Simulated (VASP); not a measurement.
# Se (P3_121) in VASP: notebook

Se is run at these levels: BLYP; tasks: single point.

All numbers are computed with VASP 6.6.1; they aren't measurements. Logs are shortened: lines on timing, memory, paths and dates and some standing lists are left out, and cuts for length are marked.

### Step 1. The cell of the first run

Symmetry: P3_121, No. 152, trigonal system. The conventional cell has a = 5.569 Å, b = 5.569 Å, c = 5.070 Å, α = 90.00°, β = 90.00°, γ = 120.00°. Se (site symmetry 2) has 2 Se at 2.40 Å within 3.2 Å.

### Step 2. Single point, BLYP

Contents of INCAR:

```
SYSTEM = Se
  PREC = Accurate
  ENCUT = 520
  EDIFF = 1E-6
  ISMEAR = -1
  SIGMA = 0.05
  LREAL = .False.
  LASPH = .True.
  NELM = 80
  ALGO = Normal
  ISIF = 2
  LWAVE = .False.
  LCHARG = .False.
  GGA = B5
  ALDAX = 1.0
  AGGAX = 1.0
  AGGAC = 1.0
  ALDAC = 0.0
  NBANDS = 16
```

Contents of KPOINTS:

```
regular mesh
0
Gamma
  5 5 4
  0 0 0
```

Contents of POSCAR:

```
Se
1.0
    5.5694692856      0.0000000000      0.0000000000
   -2.7847346429      4.8233018869      0.0000000000
    0.0000000000      0.0000000000      5.0698645997
Se
3
Direct
    0.1771350053      0.0000000000      0.3333333333
    0.0000000000      0.1771350053      0.6666666667
    0.8228649947      0.8228649947      0.0000000000
```

Potentials or basis: VASP PAW PBE potentials, release 64 (Se).

Run with:

```bash
$ cat potpaw_PBE.64/Se/POTCAR > POTCAR
$ mpirun -np 1 vasp_std > vasp.out
```

OUTCAR:

```text
SYSTEM = Se
   PREC = Accurate
   ENCUT = 520
   EDIFF = 1E-6
   ISMEAR = -1
   LREAL = .False.
   LASPH = .True.
   NELM = 80
   ISIF = 2
   GGA = B5

 ion  position               nearest neighbor table
   1  0.177  0.000  0.333-   3 2.40   2 2.40
   2  0.000  0.177  0.667-   3 2.40   1 2.40
   3  0.823  0.823  0.000-   1 2.40   2 2.40

  LATTYP: Found a hexagonal cell.
 ALAT       =     5.5694692856
 C/A-ratio  =     0.9102958181

  Lattice vectors:

 A1 = (   5.5694692856,   0.0000000000,   0.0000000000)
 A2 = (  -2.7847346429,   4.8233018869,   0.0000000000)
 A3 = (   0.0000000000,   0.0000000000,   5.0698645997)

Analysis of symmetry for initial positions (statically):
=====================================================================
 Subroutine PRICEL returns:
 Original cell was already a primitive cell.

 Routine SETGRP: Setting up the symmetry group for a
 hexagonal supercell.

 Subroutine GETGRP returns: Found  6 space group operations
 (whereof  2 operations were pure point group operations)
 out of a pool of 24 trial point group operations.

The static configuration has the point symmetry C_2 .
 The point group associated with its full space group is D_3 .

Analysis of symmetry for dynamics (positions and initial velocities):
=====================================================================
 Subroutine PRICEL returns:
 Original cell was already a primitive cell.

 Routine SETGRP: Setting up the symmetry group for a
 hexagonal supercell.

 Subroutine GETGRP returns: Found  6 space group operations
 (whereof  2 operations were pure point group operations)
 out of a pool of 24 trial point group operations.

The dynamic configuration has the point symmetry C_2 .
 The point group associated with its full space group is D_3 .

 Subroutine INISYM returns: Found  6 space group operations
 (whereof  2 operations are pure point group operations),
 and found     1 'primitive' translations

----------------------------------------------------------------------------------------

                                     Primitive cell

  volume of cell :     136.1929

  direct lattice vectors                    reciprocal lattice vectors
     5.569469286  0.000000000  0.000000000     0.179550321  0.103663426  0.000000000
    -2.784734643  4.823301887  0.000000000     0.000000000  0.207326853  0.000000000
     0.000000000  0.000000000  5.069864600     0.000000000  0.000000000  0.197243926

  length of vectors
     5.569469286  5.569469286  5.069864600     0.207326853  0.207326853  0.197243926

  position of ions in fractional coordinates (direct lattice)
     0.177135005  0.000000000  0.333333333
     0.000000000  0.177135005  0.666666667
     0.822864995  0.822864995  0.000000000

  ion indices of the primitive-cell ions
   primitive index   ion index
                 1           1
                 2           2
                 3           3

----------------------------------------------------------------------------------------

 KPOINTS: regular mesh

Automatic generation of k-mesh.
 Grid dimensions read from file:
 generate k-points for:    5    5    4

 Generating k-lattice:

  Cartesian coordinates                     Fractional coordinates (reciprocal lattice)
     0.035910064  0.020732685  0.000000000     0.200000000  0.000000000  0.000000000
     0.000000000  0.041465371  0.000000000     0.000000000  0.200000000  0.000000000
     0.000000000  0.000000000  0.049310982     0.000000000  0.000000000  0.250000000

  Length of vectors
     0.041465371  0.041465371  0.049310982

  Shift w.r.t. Gamma in fractional coordinates (k-lattice)
     0.000000000  0.000000000  0.000000000

 Subroutine IBZKPT returns following result:
 ===========================================

 Found     17 irreducible k-points:

 Following reciprocal coordinates:
            Coordinates               Weight
  0.000000  0.000000  0.000000      1.000000
  0.200000  0.000000  0.000000      6.000000
  0.400000 -0.000000  0.000000      6.000000
  0.200000  0.200000  0.000000      6.000000
  0.400000  0.200000  0.000000      6.000000
  0.000000  0.000000  0.250000      2.000000
[... 9 lines left out ...]
  0.200000  0.200000  0.500000      6.000000
  0.400000  0.200000  0.500000      6.000000
   k-points           NKPTS =     17   k-points in BZ     NKDIM =     17   number of bands    NBANDS=     16
   number of dos      NEDOS =    301   number of ions     NIONS =      3
   total plane-waves  NPLWV =  70560
   dimension x,y,z NGX =    42 NGY =   42 NGZ =   40
   dimension x,y,z NGXF=    84 NGYF=   84 NGZF=   80
   ions per type =               3
   NGX,Y,Z   is equivalent  to a cutoff of  12.54, 12.54, 13.12 a.u.
   NGXF,Y,Z  is equivalent  to a cutoff of  25.07, 25.07, 26.23 a.u.
 SYSTEM =  Se
   PREC   = accura    normal or accurate (medium, high low for compatibility)
   ISTART =      0    job   : 0-new  1-cont  2-samecut
   ICHARG =      2    charge: 1-file 2-atom 10-const
   ISPIN  =      1    spin polarized calculation?
   LNONCOLLINEAR =      F non collinear calculations
   LSORBIT =      F    spin-orbit coupling
   LASPH  =      T    aspherical Exc in radial PAW
   ENCUT  =  520.0 eV  38.22 Ry    6.18 a.u.  10.36 10.36  9.43*2*pi/ulx,y,z
   NELM   =     80;   NELMIN=  2; NELMDL= -5     # of ELM steps
   EDIFF  = 0.1E-05   stopping-criterion for ELM
   LREAL  =      F    real-space projection
   EDIFFG = 0.1E-04   stopping-criterion for IOM
   NSW    =      0    number of steps for IOM
   IBRION =     -1    ionic relax: 0-MD 1-quasi-New 2-CG
   NFREE  =      0    steps in history (QN), initial steepest desc. (CG)
   ISIF   =      2    stress and relaxation
   ISYM   =      2    0-nonsym 1-usesym 2-fastsym
   POTIM  = 0.5000    time-step for ionic-motion
   TEBEG  =    0.0;   TEEND  =   0.0 temperature during run
   PSTRESS=    0.0 pullay stress
   NELECT =      18.0000    total number of electrons
   NUPDOWN=      -1.0000    fix difference up-down
   EMIN   =  10.00;   EMAX   =-10.00  energy-range for DOS
   EFERMI =   0.00;   METHOD = LEGACY
   ISMEAR =    -1;   SIGMA  =   0.05  broadening in eV -4-tet -1-fermi 0-gaus
   EFERMI_NEDOS =   21; number of points for ismear=-14 and -15
   IALGO  =     38    algorithm
   IMIX   =      4    mixing-type and parameters
     AMIX     =   0.40;   BMIX     =  1.00
     AMIX_MAG =   1.60;   BMIX_MAG =  1.00
  volume/ion in A,a.u.               =      45.40       306.36
  Fermi-wavevector in a.u.,A,eV,Ry     =   0.833900  1.575843  9.461351  0.695390
  Thomas-Fermi vector in A             =   1.947202
   LORBIT       =      0    0 simple, 1 ext, 2 COOP (PROOUT), +10 PAW based schemes
   GGA     = B5    functional components
   LHFCALC =     F    Hartree Fock is set to
   AEXX    =    0.0000 exact exchange contribution
   IVDW    =     0    specifies the selected vdW correction
   LEPSILON=     F    determine dielectric tensor
   LRPA    =     F    only Hartree local field effects (RPA)
 non-spin polarized calculation
  energy-cutoff  :      520.00
  volume of cell :      136.19
 maximum number of plane-waves:      3679
 NGX is ok and might be reduce to    42

 number of electron      18.0000003 magnetization

 Free energy of the ion-electron system (eV)
  ---------------------------------------------------
  ext. energy  EPLUGINS =         0.00000000
  ---------------------------------------------------
  free energy    TOTEN  =        -9.14676369 eV

  energy without entropy =       -9.14676365  energy(sigma->0) =       -9.14676367

 E-fermi :  -0.0054     XC(G=0):  -6.1582

 val. band max:       -0.8723423047   @ k =   0.4000   0.2000   0.5000
 cond. band min:       0.7891901256   @ k =   0.4000   0.2000   0.5000
 fundamental gap:      1.6615324303
 Fermi energy:        -0.0054156584

 k-point     1 :       0.0000    0.0000    0.0000
  band No.  band energies     occupation
      1     -15.3633      2.00000
      2     -11.9371      2.00000
      3     -11.9371      2.00000
      4      -4.3710      2.00000
      5      -4.3710      2.00000
      6      -3.2936      2.00000
[... 8 lines left out ...]
     15       6.5186      0.00000
     16       7.7410      0.00000

 k-point     2 :       0.2000    0.0000    0.0000
  band No.  band energies     occupation
      1     -15.3499      2.00000
      2     -11.9585      2.00000
      3     -11.9400      2.00000
      4      -4.4408      2.00000
      5      -4.4108      2.00000
      6      -3.2107      2.00000
[... 8 lines left out ...]
     15       6.7549      0.00000
     16       7.7425      0.00000

 k-point     3 :       0.4000   -0.0000    0.0000
  band No.  band energies     occupation
      1     -15.3278      2.00000
      2     -11.9936      2.00000
      3     -11.9447      2.00000
      4      -4.5349      2.00000
      5      -4.4676      2.00000
      6      -3.0325      2.00000
[... 8 lines left out ...]
     15       6.8158      0.00000
     16       7.4827      0.00000

 k-point     4 :       0.2000    0.2000    0.0000
  band No.  band energies     occupation
      1     -15.3321      2.00000
      2     -11.9804      2.00000
      3     -11.9504      2.00000
      4      -4.5075      2.00000
      5      -4.4697      2.00000
      6      -3.0649      2.00000
[... 8 lines left out ...]
     15       6.8809      0.00000
     16       7.5902      0.00000
[... 191 lines left out ...]
 k-point    15 :       0.4000   -0.0000    0.5000
  band No.  band energies     occupation
      1     -14.3381      2.00000
      2     -14.3266      2.00000
      3     -10.4302      2.00000
      4      -5.3017      2.00000
      5      -4.1235      2.00000
      6      -4.0785      2.00000
[... 8 lines left out ...]
     15       6.6430      0.00000
     16       7.1341      0.00000

 k-point    16 :       0.2000    0.2000    0.5000
  band No.  band energies     occupation
      1     -14.3388      2.00000
      2     -14.3317      2.00000
      3     -10.4185      2.00000
      4      -5.2865      2.00000
      5      -4.0979      2.00000
      6      -4.0742      2.00000
[... 8 lines left out ...]
     15       6.6457      0.00000
     16       7.2306      0.00000

 k-point    17 :       0.4000    0.2000    0.5000
  band No.  band energies     occupation
      1     -14.3312      2.00000
      2     -14.3240      2.00000
      3     -10.4487      2.00000
      4      -5.3190      2.00000
      5      -4.1583      2.00000
      6      -4.1318      2.00000
[... 8 lines left out ...]
     15       6.8875      0.00000
     16       7.2936      0.00000

------------------------ aborting loop because EDIFF is reached ----------------------------------------

  FORCE on cell =-STRESS in cart. coord.  units (eV):
  Direction    XX          YY          ZZ          XY          YZ          ZX
  --------------------------------------------------------------------------------------
  -------------------------------------------------------------------------------------
  Total        0.1104962      0.1104962      0.1411922     -0.0000000     -0.0000000      0.0000000
  in kB        1.2998804      1.2998804      1.6609891     -0.0000000     -0.0000000      0.0000000
  external PRESSURE =       1.4202499 kB  Pullay stress =       0.0000000 kB

 VOLUME and BASIS-vectors are now :
 -----------------------------------------------------------------------------
  energy-cutoff  :      520.00
  volume of cell :      136.19
      direct lattice vectors                 reciprocal lattice vectors
     5.569469286  0.000000000  0.000000000     0.179550321  0.103663426  0.000000000
    -2.784734643  4.823301887  0.000000000     0.000000000  0.207326853  0.000000000
     0.000000000  0.000000000  5.069864600     0.000000000  0.000000000  0.197243926

 POSITION                                       TOTAL-FORCE (eV/Angst)
 -----------------------------------------------------------------------------------
      0.98655      0.00000      1.68995         0.052947      0.000000     -0.000000
     -0.49327      0.85438      3.37991        -0.026474      0.045854      0.000000
      2.29146      3.96893      0.00000        -0.026474     -0.045854      0.000000
 -----------------------------------------------------------------------------------
    total drift:                                0.000000      0.000001     -0.000000

  FREE ENERGIE OF THE ION-ELECTRON SYSTEM (eV)
  ---------------------------------------------------
  free  energy   TOTEN  =        -9.1467636884 eV

  energy  without entropy=       -9.1467636486  energy(sigma->0) =       -9.14676367
```

It took 60 s on 1 thread of Intel Xeon 8481C, shared host; peak memory 0.25 GiB.

Results:

| Item | Value |
| --- | --- |
| Free energy | -9.1468 eV |
| Pressure | 0.1 GPa |
| Largest force | 0.053 eV/Å |
| Band gap on the k mesh | 1.66 eV |

Forces in eV/Å, atoms in the order of the input:
```
Se   0.053  0.000  0.000
Se  -0.026  0.046  0.000
Se  -0.026 -0.046  0.000
```

Caveat: the PAW data sets were made with another functional, which shifts forces and pressure a little; this functional lacks dispersion, which binds layers or chains, so the pressure and a relaxed spacing across them are unreliable. Expect the measured gap to be larger: semilocal functionals such as BLYP lack the derivative discontinuity.

### Step 3. Single point, BLYP (50.85 Å³/atom)

This run uses another cell than the first one, of 50.85 Å³/atom.

Contents of INCAR:

```
SYSTEM = Se
AGGAC = 1.0
AGGAX = 1.0
ALDAC = 0.0
ALDAX = 1.0
ALGO = Normal
EDIFF = 1E-6
ENCUT = 520
GGA = B5
ISIF = 2
ISMEAR = -1
LASPH = .TRUE.
LCHARG = .FALSE.
LREAL = .FALSE.
LWAVE = .FALSE.
NBANDS = 16
NELM = 80
PREC = Accurate
SIGMA = 0.05
```

Contents of KPOINTS:

```
k-points
0
G
  6 6 6
  0 0 0
```

Contents of POSCAR:

```
Se
1.0
    5.7838872832      0.0000000000      0.0000000000
   -2.8919436416      5.0089933199      0.0000000000
    0.0000000000      0.0000000000      5.2650484062
Se
3
Direct
    0.1771350053      0.0000000000      0.3333333333
    0.0000000000      0.1771350053      0.6666666667
    0.8228649947      0.8228649947      0.0000000000
```

Potentials or basis: VASP PAW PBE potentials, release 64 (Se).

Run with:

```bash
$ cat potpaw_PBE.64/Se/POTCAR > POTCAR
$ mpirun -np 1 vasp_std > vasp.out
```

OUTCAR:

```text
SYSTEM = Se
   EDIFF = 1E-6
   ENCUT = 520
   GGA = B5
   ISIF = 2
   ISMEAR = -1
   LASPH = .TRUE.
   LREAL = .FALSE.
   NELM = 80
   PREC = Accurate

 ion  position               nearest neighbor table
   1  0.177  0.000  0.333-   3 2.50   2 2.50
   2  0.000  0.177  0.667-   3 2.50   1 2.50
   3  0.823  0.823  0.000-   1 2.50   2 2.50

  LATTYP: Found a hexagonal cell.
 ALAT       =     5.7838872832
 C/A-ratio  =     0.9102958181

[... 650 lines left out ...]

  FORCE on cell =-STRESS in cart. coord.  units (eV):
  Direction    XX          YY          ZZ          XY          YZ          ZX
  --------------------------------------------------------------------------------------
  -------------------------------------------------------------------------------------
  Total       -1.5093494     -1.5093494     -3.1333937      0.0000000      0.0000000      0.0000000
  in kB      -15.8535942    -15.8535942    -32.9118960      0.0000000      0.0000000      0.0000000
  external PRESSURE =     -21.5396948 kB  Pullay stress =       0.0000000 kB

 VOLUME and BASIS-vectors are now :
 -----------------------------------------------------------------------------
  energy-cutoff  :      520.00
  volume of cell :      152.54
      direct lattice vectors                 reciprocal lattice vectors
     5.783887283  0.000000000  0.000000000     0.172894102  0.099820457  0.000000000
    -2.891943642  5.008993320  0.000000000     0.000000000  0.199640913  0.000000000
     0.000000000  0.000000000  5.265048406     0.000000000  0.000000000  0.189931777

 POSITION                                       TOTAL-FORCE (eV/Angst)
 -----------------------------------------------------------------------------------
      1.02453      0.00000      1.75502        -0.958615     -0.000000      0.000000
     -0.51226      0.88727      3.51003         0.479308     -0.830185     -0.000000
      2.37968      4.12173      0.00000         0.479308      0.830185      0.000000
 -----------------------------------------------------------------------------------
    total drift:                                0.000001      0.000002      0.000000

  FREE ENERGIE OF THE ION-ELECTRON SYSTEM (eV)
  ---------------------------------------------------
  free  energy   TOTEN  =        -9.0360250797 eV

  energy  without entropy=       -9.0360246262  energy(sigma->0) =       -9.03602485
```

stdout:

```text
POSCAR found type information on POSCAR Se
 POSCAR found :  1 types and       3 ions
 scaLAPACK will be used
 -----------------------------------------------------------------------------
|                                                                             |
|                                                                             |
|     You enforced a specific xc type in the INCAR file but a different       |
|     I HOPE YOU KNOW WHAT YOU ARE DOING!                                     |
|                                                                             |
 -----------------------------------------------------------------------------

 LDA part: xc-table for (Slater(with rela. corr.)+VWN5), standard interpolation
 POSCAR, INCAR and KPOINTS ok, starting setup
 FFT: planning ... GRIDC
 FFT: planning ... GRID_SOFT
 FFT: planning ... GRID
 WAVECAR not read
 entering main loop
```

Wall time 44 s (1 thread of Intel Xeon 8481C, shared host); peak memory 0.29 GiB.

What came out:

| Quantity | Value |
| --- | --- |
| Free energy | -9.0360 eV |
| Pressure | -2.2 GPa |
| Largest force | 0.959 eV/Å |
| Band gap on the k mesh | 1.33 eV (least direct gap 1.43 eV) |

Forces on the atoms (eV/Å):
```
Se  -0.959  0.000  0.000
Se   0.479 -0.830  0.000
Se   0.479  0.830  0.000
```

Stress tensor (GPa, compression positive):
```
-1.59  0.00  0.00
 0.00 -1.59  0.00
 0.00  0.00 -3.29
```

Caveat: the PAW data sets were made with another functional, which shifts forces and pressure a little; this functional lacks dispersion, which binds layers or chains, so the pressure and a relaxed spacing across them are unreliable. A k mesh can miss the band edges.
